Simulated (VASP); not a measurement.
# TiO2 (P4_2/mnm) in VASP: relaxation of cell and atoms with PBE

Aim: the relaxation of cell and atoms of TiO2 with PBE.

Program: VASP 6.6.1. These are calculated values, not measurements. Logs are shortened: lines on timing, memory, paths and dates and some standing lists are left out, and cuts for length are marked.

## Step 1: The cell of the first run

The structure is tetragonal, space group P4_2/mnm (No. 136). The conventional cell has a = 4.518 Å, b = 4.518 Å, c = 2.852 Å, α = 90.00°, β = 90.00°, γ = 90.00°. Ti (site symmetry mmm) has 6 O at 1.89 to 1.95 Å within 2.5 Å. O (site symmetry m2m) has 3 Ti at 1.89 to 1.95 Å and 1 O at 2.49 Å within 2.5 Å.

## Step 2: Relaxation of cell and atoms, PBE

Input file INCAR:

```
PREC = Accurate
ENCUT = 600
EDIFF = 1E-7
ISMEAR = 0
SIGMA = 0.01
LREAL = F
LASPH = T
NELM = 120
ALGO = Normal
ISIF = 3
LWAVE = F
LCHARG = F
GGA = PE
IBRION = 2
NSW = 80
EDIFFG = -0.01
GGA_COMPAT = F
NELMIN = 4
```

Input file KPOINTS:

```
Automatic mesh
0
Gamma
  4 4 6
```

Input file POSCAR:

```
TiO2
1.0
    4.5180678589      0.0000000000      0.0000000000
    0.0000000000      4.5180678589      0.0000000000
    0.0000000000      0.0000000000      2.8524683488
Ti O
2 4
Direct
    0.0000000000      0.0000000000      0.0000000000
    0.5000000000      0.5000000000      0.5000000000
    0.3050000000      0.3050000000      0.0000000000
    0.6950000000      0.6950000000      0.0000000000
    0.8050000000      0.1950000000      0.5000000000
    0.1950000000      0.8050000000      0.5000000000
```

Potentials or basis: VASP PAW PBE potentials, release 64 (Ti_sv, O).

On the command line:

```console
$ cat potpaw_PBE.64/Ti_sv/POTCAR potpaw_PBE.64/O/POTCAR > POTCAR
$ mpirun -np 1 vasp_std > vasp.out
```

OUTCAR:

```text
PREC = Accurate
   ENCUT = 600
   EDIFF = 1E-7
   ISMEAR = 0
   LREAL = F
   LASPH = T
   NELM = 120
   ISIF = 3
   GGA = PE
   IBRION = 2
   NSW = 80
   EDIFFG = -0.01
   NELMIN = 4

 ion  position               nearest neighbor table
   1  0.000  0.000  0.000-   5 1.89   6 1.89   5 1.89   6 1.89   3 1.95   4 1.95
   2  0.500  0.500  0.500-   3 1.89   4 1.89   3 1.89   4 1.89   5 1.95   6 1.95
   3  0.305  0.305  0.000-   2 1.89   2 1.89   1 1.95
   4  0.695  0.695  0.000-   2 1.89   2 1.89   1 1.95
   5  0.805  0.195  0.500-   1 1.89   1 1.89   2 1.95
   6  0.195  0.805  0.500-   1 1.89   1 1.89   2 1.95

  LATTYP: Found a simple tetragonal cell.
 ALAT       =     4.5180678589
 C/A-ratio  =     0.6313469469

  Lattice vectors:

 A1 = (   4.5180678589,   0.0000000000,   0.0000000000)
 A2 = (   0.0000000000,   4.5180678589,   0.0000000000)
 A3 = (   0.0000000000,   0.0000000000,   2.8524683488)

Analysis of symmetry for initial positions (statically):
=====================================================================
 Subroutine PRICEL returns:
 Original cell was already a primitive cell.

 Routine SETGRP: Setting up the symmetry group for a
 simple tetragonal supercell.

 Subroutine GETGRP returns: Found 16 space group operations
 (whereof  8 operations were pure point group operations)
 out of a pool of 16 trial point group operations.

The static configuration has the point symmetry D_2h.
 The point group associated with its full space group is D_4h.

Analysis of symmetry for dynamics (positions and initial velocities):
=====================================================================
 Subroutine PRICEL returns:
 Original cell was already a primitive cell.

 Routine SETGRP: Setting up the symmetry group for a
 simple tetragonal supercell.

 Subroutine GETGRP returns: Found 16 space group operations
 (whereof  8 operations were pure point group operations)
 out of a pool of 16 trial point group operations.

The dynamic configuration has the point symmetry D_2h.
 The point group associated with its full space group is D_4h.

 Subroutine INISYM returns: Found 16 space group operations
 (whereof  8 operations are pure point group operations),
 and found     1 'primitive' translations

----------------------------------------------------------------------------------------

                                     Primitive cell

  volume of cell :      58.2273

  direct lattice vectors                    reciprocal lattice vectors
     4.518067859  0.000000000  0.000000000     0.221333550  0.000000000  0.000000000
     0.000000000  4.518067859  0.000000000     0.000000000  0.221333550  0.000000000
     0.000000000  0.000000000  2.852468349     0.000000000  0.000000000  0.350573566

  length of vectors
     4.518067859  4.518067859  2.852468349     0.221333550  0.221333550  0.350573566

  position of ions in fractional coordinates (direct lattice)
     0.000000000  0.000000000  0.000000000
     0.500000000  0.500000000  0.500000000
     0.305000000  0.305000000  0.000000000
     0.695000000  0.695000000  0.000000000
     0.805000000  0.195000000  0.500000000
     0.195000000  0.805000000  0.500000000

  ion indices of the primitive-cell ions
   primitive index   ion index
                 1           1
                 2           2
                 3           3
                 4           4
                 5           5
                 6           6

----------------------------------------------------------------------------------------

 KPOINTS: Automatic mesh

Automatic generation of k-mesh.
 Grid dimensions read from file:
 generate k-points for:    4    4    6

 Generating k-lattice:

  Cartesian coordinates                     Fractional coordinates (reciprocal lattice)
     0.055333388  0.000000000  0.000000000     0.250000000  0.000000000  0.000000000
     0.000000000  0.055333388  0.000000000     0.000000000  0.250000000  0.000000000
     0.000000000  0.000000000  0.058428928     0.000000000  0.000000000  0.166666667

  Length of vectors
     0.055333388  0.055333388  0.058428928

  Shift w.r.t. Gamma in fractional coordinates (k-lattice)
     0.000000000  0.000000000  0.000000000

 Subroutine IBZKPT returns following result:
 ===========================================

 Found     24 irreducible k-points:

 Following reciprocal coordinates:
            Coordinates               Weight
  0.000000  0.000000  0.000000      1.000000
  0.250000  0.000000  0.000000      4.000000
  0.500000  0.000000  0.000000      2.000000
  0.250000  0.250000  0.000000      4.000000
  0.500000  0.250000  0.000000      4.000000
  0.500000  0.500000  0.000000      1.000000
[... 16 lines left out ...]
  0.500000  0.250000  0.500000      4.000000
  0.500000  0.500000  0.500000      1.000000
   k-points           NKPTS =     24   k-points in BZ     NKDIM =     24   number of bands    NBANDS=     28
   number of dos      NEDOS =    301   number of ions     NIONS =      6
   total plane-waves  NPLWV =  31104
   dimension x,y,z NGX =    36 NGY =   36 NGZ =   24
   dimension x,y,z NGXF=    72 NGYF=   72 NGZF=   48
   ions per type =               2   4
   NGX,Y,Z   is equivalent  to a cutoff of  13.25, 13.25, 13.99 a.u.
   NGXF,Y,Z  is equivalent  to a cutoff of  26.49, 26.49, 27.98 a.u.
 SYSTEM =  unknown system
   PREC   = accura    normal or accurate (medium, high low for compatibility)
   ISTART =      0    job   : 0-new  1-cont  2-samecut
   ICHARG =      2    charge: 1-file 2-atom 10-const
   ISPIN  =      1    spin polarized calculation?
   LNONCOLLINEAR =      F non collinear calculations
   LSORBIT =      F    spin-orbit coupling
   LASPH  =      T    aspherical Exc in radial PAW
   ENCUT  =  600.0 eV  44.10 Ry    6.64 a.u.   9.02  9.02  5.70*2*pi/ulx,y,z
   NELM   =    120;   NELMIN=  4; NELMDL= -5     # of ELM steps
   EDIFF  = 0.1E-06   stopping-criterion for ELM
   LREAL  =      F    real-space projection
   EDIFFG = -.1E-01   stopping-criterion for IOM
   NSW    =     80    number of steps for IOM
   IBRION =      2    ionic relax: 0-MD 1-quasi-New 2-CG
   NFREE  =      1    steps in history (QN), initial steepest desc. (CG)
   ISIF   =      3    stress and relaxation
   ISYM   =      2    0-nonsym 1-usesym 2-fastsym
   POTIM  = 0.5000    time-step for ionic-motion
   TEBEG  =    0.0;   TEEND  =   0.0 temperature during run
   PSTRESS=    0.0 pullay stress
   NELECT =      48.0000    total number of electrons
   NUPDOWN=      -1.0000    fix difference up-down
   EMIN   =  10.00;   EMAX   =-10.00  energy-range for DOS
   EFERMI =   0.00;   METHOD = LEGACY
   ISMEAR =     0;   SIGMA  =   0.01  broadening in eV -4-tet -1-fermi 0-gaus
   EFERMI_NEDOS =   21; number of points for ismear=-14 and -15
   IALGO  =     38    algorithm
   IMIX   =      4    mixing-type and parameters
     AMIX     =   0.40;   BMIX     =  1.00
     AMIX_MAG =   1.60;   BMIX_MAG =  1.00
  volume/ion in A,a.u.               =       9.70        65.49
  Fermi-wavevector in a.u.,A,eV,Ry     =   1.535017  2.900761 32.059089  2.356277
  Thomas-Fermi vector in A             =   2.641864
   LORBIT       =      0    0 simple, 1 ext, 2 COOP (PROOUT), +10 PAW based schemes
   GGA     = PE    functional components
   LHFCALC =     F    Hartree Fock is set to
   AEXX    =    0.0000 exact exchange contribution
   IVDW    =     0    specifies the selected vdW correction
   LEPSILON=     F    determine dielectric tensor
   LRPA    =     F    only Hartree local field effects (RPA)
 conjugate gradient relaxation of ions
 non-spin polarized calculation
 Gauss-broadening in eV      SIGMA  =   0.01
  energy-cutoff  :      600.00
  volume of cell :       58.23
 maximum number of plane-waves:      1964
   NGX = 19   NGY = 19   NGZ = 11

--------------------------------------- Ionic step        1  -------------------------------------------

 number of electron      48.0000007 magnetization

 Free energy of the ion-electron system (eV)
  ---------------------------------------------------
  ext. energy  EPLUGINS =         0.00000000
  ---------------------------------------------------
  free energy    TOTEN  =       -53.20514522 eV

  energy without entropy =      -53.20514522  energy(sigma->0) =      -53.20514522

------------------------ aborting loop because EDIFF is reached ----------------------------------------

  FORCE on cell =-STRESS in cart. coord.  units (eV):
  Direction    XX          YY          ZZ          XY          YZ          ZX
  --------------------------------------------------------------------------------------
  -------------------------------------------------------------------------------------
  Total        8.4114531      8.4114531     12.5150606     -0.0000000      0.0000000      0.0000000
  in kB      231.4489838    231.4489838    344.3635730     -0.0000000      0.0000000      0.0000000
  external PRESSURE =     269.0871802 kB  Pullay stress =       0.0000000 kB
[... 305 lines left out ...]
  energy  without entropy=      -53.6694532178  energy(sigma->0) =      -53.66945322

--------------------------------------- Ionic step        9  -------------------------------------------

 number of electron      48.0000020 magnetization

 Free energy of the ion-electron system (eV)
  ---------------------------------------------------
  ext. energy  EPLUGINS =         0.00000000
  ---------------------------------------------------
  free energy    TOTEN  =       -53.66948209 eV

  energy without entropy =      -53.66948209  energy(sigma->0) =      -53.66948209

 E-fermi :   4.7581     XC(G=0): -11.2738

 val. band max:        4.5626047943   @ k =   0.0000   0.0000   0.0000
 cond. band min:       6.3830649121   @ k =   0.0000   0.0000   0.0000
 fundamental gap:      1.8204601178
 Fermi energy:         4.7580763123

 k-point     1 :       0.0000    0.0000    0.0000
  band No.  band energies     occupation
      1     -52.4154      2.00000
      2     -52.4007      2.00000
      3     -28.7001      2.00000
      4     -28.7001      2.00000
      5     -28.5516      2.00000
      6     -28.5516      2.00000
[... 766 lines left out ...]
  FREE ENERGIE OF THE ION-ELECTRON SYSTEM (eV)
  ---------------------------------------------------
  free  energy   TOTEN  =       -53.6694820866 eV

  energy  without entropy=      -53.6694820866  energy(sigma->0) =      -53.66948209

 reached required accuracy - stopping structural energy minimisation
```

Run time: 5.5 min. Hardware: 1 thread of Intel Xeon 8481C, shared host; peak memory 0.21 GiB.

What came out:

| Property | Result |
| --- | --- |
| Free energy | -53.6695 eV |
| Relaxed volume | 10.67 Å³/atom |
| Relaxed cell | a = 4.645 Å, b = 4.645 Å, c = 2.969 Å, α = 90.00°, β = 90.00°, γ = 90.00° |
| Space group after relaxing (to 0.1 Å) | P4_2/mnm (No. 136) |
| Energy gained by relaxing | 77.4 meV/atom |
| Ionic steps | 9 |
| Pressure after relaxing | 0.0 GPa |
| Band gap on the k mesh | 1.82 eV |

Stress tensor (GPa, compression positive):
```
 0.03  0.00  0.00
 0.00  0.03  0.00
 0.00  0.00 -0.13
```

Step by step:
| step | energy change (eV) | largest force (eV/Å) | pressure (GPa) | volume (Å³) |
| --- | --- | --- | --- | --- |
| 1 | 0.0000 | 0.6050 | 26.91 | 58.23 |
| 2 | 0.3614 | 0.7540 | -23.44 | 73.05 |
| 3 | -0.4578 | 0.2463 | -0.53 | 64.01 |
| 4 | -0.4583 | 0.2273 | 0.17 | 63.82 |
| 5 | -0.4583 | 0.2155 | 0.59 | 63.70 |
| 6 | -0.4638 | 0.0535 | 0.30 | 63.90 |
| 7 | -0.4643 | 0.0062 | 0.20 | 63.98 |
| 8 | -0.4643 | 0.0080 | -0.20 | 64.09 |
| 9 | -0.4643 | 0.0017 | -0.03 | 64.04 |

Final structure:
```
Ti O
1.0
     4.64451    0.00000    0.00000
     0.00000    4.64451    0.00000
     0.00000    0.00000    2.96887
Ti O
2 4
Direct
  0.00000 0.00000 0.00000
  0.50000 0.50000 0.50000
  0.30499 0.30499 0.00000
  0.69501 0.69501 0.00000
  0.80499 0.19501 0.50000
  0.19501 0.80499 0.50000
```

A k mesh can miss the band edges.
